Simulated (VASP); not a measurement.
# GeSeO in VASP: a series of runs

GeSeO is run at these levels: PBE, LDA; tasks: single point.

Program: VASP 6.6.1. These are calculated values, not measurements. Logs are shortened: lines on timing, memory, paths and dates and some standing lists are left out, and cuts for length are marked.

**1. The cell of the first run**

The cell holds a slab with vacuum, 3 atoms: a = 3.254 Å, b = 3.254 Å, c = 28.841 Å, α = 90.00°, β = 90.00°, γ = 120.00°.

**2. Single point, PBE**

File INCAR:

```
ALGO     = Normal         # electronic algorithm
DIPOL    = 0.5 0.5 0.312
EDIFF    = 1E-6           # SCF threshold, eV
ENCUT    = 520            # plane-wave cutoff, eV
GGA      = PE             # functional
IDIPOL   = 3            
ISIF     = 2              # what is computed and relaxed
ISMEAR   = -1             # smearing method
LASPH    = True           # aspherical terms in the spheres
LCHARG   = True           # write CHGCAR
LDIPOL   = True         
LELF     = True           # ELF
LREAL    = False          # projectors in reciprocal space
LVACPOTAV= True         
LVHAR    = True         
LWAVE    = False          # write WAVECAR
NBANDS   = 20             # bands
NELM     = 80             # most SCF steps
PREC     = Accurate       # precision mode
SIGMA    = 0.02           # smearing width, eV
```

File KPOINTS:

```
k-points
0
Gamma
  12 12 1
```

File POSCAR:

```
GeSeO
1.0
    3.2541102529      0.0000000000      0.0000000000
   -1.6270551265      2.8181421458      0.0000000000
    0.0000000000      0.0000000000     28.8412363048
Ge O Se
1 1 1
Direct
    0.0000000000      0.0000000000      0.3214977830
    0.3333333333      0.6666666667      0.3519644010
    0.6666666667      0.3333333333      0.2626974076
```

Potentials or basis: VASP PAW PBE potentials, release 64 (Ge_d, O, Se).

The run is started by

```console
cat potpaw_PBE.64/Ge_d/POTCAR potpaw_PBE.64/O/POTCAR potpaw_PBE.64/Se/POTCAR > POTCAR
mpirun -np 1 vasp_std > vasp.out
```

OUTCAR:

```text
EDIFF = 1E-6
   ENCUT = 520
   GGA = PE
   ISIF = 2
   ISMEAR = -1
   LASPH = True
   LREAL = False
   NELM = 80
   PREC = Accurate

 ion  position               nearest neighbor table
   1  0.000  0.000  0.321-   2 2.07   2 2.07   2 2.07   3 2.53   3 2.53   3 2.53
   2  0.333  0.667  0.352-   1 2.07   1 2.07   1 2.07
   3  0.667  0.333  0.263-   1 2.53   1 2.53   1 2.53

  LATTYP: Found a hexagonal cell.
 ALAT       =     3.2541102529
 C/A-ratio  =     8.8630175573

  Lattice vectors:

 A1 = (   3.2541102529,   0.0000000000,   0.0000000000)
 A2 = (  -1.6270551265,   2.8181421458,   0.0000000000)
 A3 = (   0.0000000000,   0.0000000000,  28.8412363048)

Analysis of symmetry for initial positions (statically):
=====================================================================
 Subroutine PRICEL returns:
 Original cell was already a primitive cell.

 Routine SETGRP: Setting up the symmetry group for a
 hexagonal supercell.

 Subroutine GETGRP returns: Found  6 space group operations
 (whereof  6 operations were pure point group operations)
 out of a pool of 24 trial point group operations.

The static configuration has the point symmetry C_3v.

Analysis of symmetry for dynamics (positions and initial velocities):
=====================================================================
 Subroutine PRICEL returns:
 Original cell was already a primitive cell.

 Routine SETGRP: Setting up the symmetry group for a
 hexagonal supercell.

 Subroutine GETGRP returns: Found  6 space group operations
 (whereof  6 operations were pure point group operations)
 out of a pool of 24 trial point group operations.

The dynamic configuration has the point symmetry C_3v.

 Subroutine INISYM returns: Found  6 space group operations
 (whereof  6 operations are pure point group operations),
 and found     1 'primitive' translations

----------------------------------------------------------------------------------------

                                     Primitive cell

  volume of cell :     264.4899

  direct lattice vectors                    reciprocal lattice vectors
     3.254110253  0.000000000  0.000000000     0.307303663  0.177421852  0.000000000
    -1.627055126  2.818142146  0.000000000     0.000000000  0.354843705  0.000000000
     0.000000000  0.000000000 28.841236305     0.000000000  0.000000000  0.034672577

  length of vectors
     3.254110253  3.254110253 28.841236305     0.354843705  0.354843705  0.034672577

  position of ions in fractional coordinates (direct lattice)
     0.000000000  0.000000000  0.321497783
     0.333333333  0.666666667  0.351964401
     0.666666667  0.333333333  0.262697408

  ion indices of the primitive-cell ions
   primitive index   ion index
                 1           1
                 2           2
                 3           3

----------------------------------------------------------------------------------------

 KPOINTS: k-points

Automatic generation of k-mesh.
 Grid dimensions read from file:
 generate k-points for:   12   12    1

 Generating k-lattice:

  Cartesian coordinates                     Fractional coordinates (reciprocal lattice)
     0.025608639  0.014785154  0.000000000     0.083333333  0.000000000  0.000000000
     0.000000000  0.029570309  0.000000000     0.000000000  0.083333333  0.000000000
     0.000000000  0.000000000  0.034672577     0.000000000  0.000000000  1.000000000

  Length of vectors
     0.029570309  0.029570309  0.034672577

  Shift w.r.t. Gamma in fractional coordinates (k-lattice)
     0.000000000  0.000000000  0.000000000

 Subroutine IBZKPT returns following result:
 ===========================================

 Found     19 irreducible k-points:

 Following reciprocal coordinates:
            Coordinates               Weight
  0.000000  0.000000  0.000000      1.000000
  0.083333  0.000000  0.000000      6.000000
  0.166667  0.000000  0.000000      6.000000
  0.250000  0.000000  0.000000      6.000000
  0.333333  0.000000  0.000000      6.000000
  0.416667  0.000000  0.000000      6.000000
[... 11 lines left out ...]
  0.333333  0.250000  0.000000     12.000000
  0.333333  0.333333  0.000000      2.000000
   k-points           NKPTS =     19   k-points in BZ     NKDIM =     19   number of bands    NBANDS=     20
   number of dos      NEDOS =    301   number of ions     NIONS =      3
   total plane-waves  NPLWV = 124416
   dimension x,y,z NGX =    24 NGY =   24 NGZ =  216
   dimension x,y,z NGXF=    48 NGYF=   48 NGZF=  432
   ions per type =               1   1   1
   NGX,Y,Z   is equivalent  to a cutoff of  12.26, 12.26, 12.45 a.u.
   NGXF,Y,Z  is equivalent  to a cutoff of  24.52, 24.52, 24.90 a.u.
 SYSTEM =  unknown system
   PREC   = accura    normal or accurate (medium, high low for compatibility)
   ISTART =      0    job   : 0-new  1-cont  2-samecut
   ICHARG =      2    charge: 1-file 2-atom 10-const
   ISPIN  =      1    spin polarized calculation?
   LNONCOLLINEAR =      F non collinear calculations
   LSORBIT =      F    spin-orbit coupling
   LASPH  =      T    aspherical Exc in radial PAW
   ENCUT  =  520.0 eV  38.22 Ry    6.18 a.u.   6.05  6.05 53.63*2*pi/ulx,y,z
   NELM   =     80;   NELMIN=  2; NELMDL= -5     # of ELM steps
   EDIFF  = 0.1E-05   stopping-criterion for ELM
   LREAL  =      F    real-space projection
   EDIFFG = 0.1E-04   stopping-criterion for IOM
   NSW    =      0    number of steps for IOM
   IBRION =     -1    ionic relax: 0-MD 1-quasi-New 2-CG
   NFREE  =      0    steps in history (QN), initial steepest desc. (CG)
   ISIF   =      2    stress and relaxation
   ISYM   =      2    0-nonsym 1-usesym 2-fastsym
   POTIM  = 0.5000    time-step for ionic-motion
   TEBEG  =    0.0;   TEEND  =   0.0 temperature during run
   PSTRESS=    0.0 pullay stress
   NELECT =      26.0000    total number of electrons
   NUPDOWN=      -1.0000    fix difference up-down
   EMIN   =  10.00;   EMAX   =-10.00  energy-range for DOS
   EFERMI =   0.00;   METHOD = LEGACY
   ISMEAR =    -1;   SIGMA  =   0.02  broadening in eV -4-tet -1-fermi 0-gaus
   EFERMI_NEDOS =   21; number of points for ismear=-14 and -15
   IALGO  =     38    algorithm
   IMIX   =      4    mixing-type and parameters
     AMIX     =   0.40;   BMIX     =  1.00
     AMIX_MAG =   1.60;   BMIX_MAG =  1.00
  volume/ion in A,a.u.               =      88.16       594.96
  Fermi-wavevector in a.u.,A,eV,Ry     =   0.755550  1.427782  7.766955  0.570855
  Thomas-Fermi vector in A             =   1.853469
   LORBIT       =      0    0 simple, 1 ext, 2 COOP (PROOUT), +10 PAW based schemes
   GGA     = PE    functional components
   LHFCALC =     F    Hartree Fock is set to
   AEXX    =    0.0000 exact exchange contribution
   IVDW    =     0    specifies the selected vdW correction
   LEPSILON=     F    determine dielectric tensor
   LRPA    =     F    only Hartree local field effects (RPA)
 non-spin polarized calculation
  energy-cutoff  :      520.00
  volume of cell :      264.49
 maximum number of plane-waves:      7230
   NGX = 13   NGY = 13   NGZ =107

 number of electron      25.9999986 magnetization

 dipolmoment           0.000000      0.000000      0.047940 electrons x Angstroem

 Free energy of the ion-electron system (eV)
  ---------------------------------------------------
  ext. energy  EPLUGINS =         0.00000000
  ---------------------------------------------------
  free energy    TOTEN  =       -14.19464634 eV

  energy without entropy =      -14.19268032  energy(sigma->0) =      -14.19366333

 E-fermi :  -3.3179     XC(G=0):  -2.3104

 val. band max:       -3.3275647845   @ k =   0.0833   0.0833   0.0000
 cond. band min:      -3.2563900249   @ k =   0.1667   0.0000   0.0000
 fundamental gap:      0.0711747596
 Fermi energy:        -3.3178749061

 k-point     1 :       0.0000    0.0000    0.0000
  band No.  band energies     occupation
      1     -29.0331      2.00000
      2     -29.0331      2.00000
      3     -29.0291      2.00000
      4     -28.9918      2.00000
      5     -28.9918      2.00000
      6     -23.1611      2.00000
[... 12 lines left out ...]
     19       2.1891      0.00000
     20       2.1891      0.00000

 k-point     2 :       0.0833    0.0000    0.0000
  band No.  band energies     occupation
      1     -29.0409      2.00000
      2     -29.0303      2.00000
      3     -29.0230      2.00000
      4     -28.9935      2.00000
      5     -28.9917      2.00000
      6     -23.1055      2.00000
[... 12 lines left out ...]
     19       2.3471      0.00000
     20       2.3623      0.00000

 k-point     3 :       0.1667    0.0000    0.0000
  band No.  band energies     occupation
      1     -29.0548      2.00000
      2     -29.0234      2.00000
      3     -29.0145      2.00000
      4     -28.9975      2.00000
      5     -28.9910      2.00000
      6     -22.9483      2.00000
[... 12 lines left out ...]
     19       2.7372      0.00000
     20       2.7865      0.00000

 k-point     4 :       0.2500    0.0000    0.0000
  band No.  band energies     occupation
      1     -29.0725      2.00000
      2     -29.0162      2.00000
      3     -29.0093      2.00000
      4     -28.9978      2.00000
      5     -28.9879      2.00000
      6     -22.7192      2.00000
[... 12 lines left out ...]
     19       3.1447      0.00000
     20       3.2130      0.00000

 k-point     5 :       0.3333    0.0000    0.0000
  band No.  band energies     occupation
      1     -29.0902      2.00000
      2     -29.0124      2.00000
      3     -29.0123      2.00000
      4     -28.9901      2.00000
      5     -28.9812      2.00000
      6     -22.4707      2.00000
[... 12 lines left out ...]
     19       3.5260      0.00000
     20       3.8381      0.00000

 k-point     6 :       0.4167    0.0000    0.0000
  band No.  band energies     occupation
      1     -29.1031      2.00000
      2     -29.0156      2.00000
      3     -29.0114      2.00000
      4     -28.9833      2.00000
      5     -28.9745      2.00000
      6     -22.2740      2.00000
[... 12 lines left out ...]
     19       4.2698      0.00000
     20       4.8644      0.00000

 k-point     7 :       0.5000    0.0000    0.0000
  band No.  band energies     occupation
      1     -29.1078      2.00000
      2     -29.0169      2.00000
      3     -29.0113      2.00000
      4     -28.9808      2.00000
      5     -28.9718      2.00000
      6     -22.1984      2.00000
[... 12 lines left out ...]
     19       5.2170      0.00000
     20       5.6214      0.00000
[... 162 lines left out ...]
 k-point    15 :       0.3333    0.1667    0.0000
  band No.  band energies     occupation
      1     -29.0942      2.00000
      2     -29.0213      2.00000
      3     -29.0087      2.00000
      4     -28.9886      2.00000
      5     -28.9766      2.00000
      6     -22.2043      2.00000
[... 12 lines left out ...]
     19       4.8130      0.00000
     20       5.2959      0.00000

 k-point    16 :       0.4167    0.1667    0.0000
  band No.  band energies     occupation
      1     -29.0972      2.00000
      2     -29.0216      2.00000
      3     -29.0097      2.00000
      4     -28.9827      2.00000
      5     -28.9789      2.00000
      6     -22.1384      2.00000
[... 12 lines left out ...]
     19       5.6205      0.00000
     20       6.0340      0.00000

 k-point    17 :       0.2500    0.2500    0.0000
  band No.  band energies     occupation
      1     -29.0884      2.00000
      2     -29.0256      2.00000
      3     -29.0029      2.00000
      4     -28.9954      2.00000
      5     -28.9771      2.00000
      6     -22.2062      2.00000
[... 12 lines left out ...]
     19       5.2111      0.00000
     20       5.3342      0.00000

 k-point    18 :       0.3333    0.2500    0.0000
  band No.  band energies     occupation
      1     -29.0892      2.00000
      2     -29.0289      2.00000
      3     -29.0021      2.00000
      4     -28.9892      2.00000
      5     -28.9814      2.00000
      6     -22.1035      2.00000
[... 12 lines left out ...]
     19       6.0144      0.00000
     20       6.3227      0.00000

 k-point    19 :       0.3333    0.3333    0.0000
  band No.  band energies     occupation
      1     -29.0862      2.00000
      2     -29.0327      2.00000
      3     -28.9961      2.00000
      4     -28.9903      2.00000
      5     -28.9861      2.00000
      6     -22.0662      2.00000
[... 12 lines left out ...]
     19       6.3091      0.00000
     20       6.5671      0.00000

------------------------ aborting loop because EDIFF is reached ----------------------------------------

  FORCE on cell =-STRESS in cart. coord.  units (eV):
  Direction    XX          YY          ZZ          XY          YZ          ZX
  --------------------------------------------------------------------------------------
  -------------------------------------------------------------------------------------
  Total        0.0878955      0.0878955      0.0436820     -0.0000000      0.0000000     -0.0000000
  in kB        0.5324367      0.5324367      0.2646090     -0.0000000      0.0000000     -0.0000000
  external PRESSURE =       0.4431608 kB  Pullay stress =       0.0000000 kB

 VOLUME and BASIS-vectors are now :
 -----------------------------------------------------------------------------
  energy-cutoff  :      520.00
  volume of cell :      264.49
      direct lattice vectors                 reciprocal lattice vectors
     3.254110253  0.000000000  0.000000000     0.307303663  0.177421852  0.000000000
    -1.627055126  2.818142146  0.000000000     0.000000000  0.354843705  0.000000000
     0.000000000  0.000000000 28.841236305     0.000000000  0.000000000  0.034672577

 POSITION                                       TOTAL-FORCE (eV/Angst)
 -----------------------------------------------------------------------------------
      0.00000      0.00000      9.27239        -0.000000     -0.000000     -0.005562
     -0.00000      1.87876     10.15109         0.000000     -0.000000      0.032771
      1.62706      0.93938      7.57652         0.000000      0.000000     -0.027210
 -----------------------------------------------------------------------------------
    total drift:                               -0.000000     -0.000001     -0.001557

  FREE ENERGIE OF THE ION-ELECTRON SYSTEM (eV)
  ---------------------------------------------------
  free  energy   TOTEN  =       -14.1946463415 eV

  energy  without entropy=      -14.1926803220  energy(sigma->0) =      -14.19366333

 vacuum level on the upper side and lower side of the slab         2.398         1.451
```

Run time: 2.4 min. Hardware: 1 thread of Intel Xeon Platinum 8259CL at 2.50GHz (Skylake/Cascade Lake), shared host; peak memory 0.38 GiB.

Results:

- Free energy: -14.1946 eV
- Largest force: 0.033 eV/Å
- Band gap on the k mesh: zero (band 13 reaches -2.76 eV, above the bottom of band 14 at -3.70 eV)

Forces on the atoms (eV/Å):
```
Ge   0.000  0.000 -0.006
O    0.000  0.000  0.033
Se   0.000  0.000 -0.027
```

(Continued in part 2 of 2.)
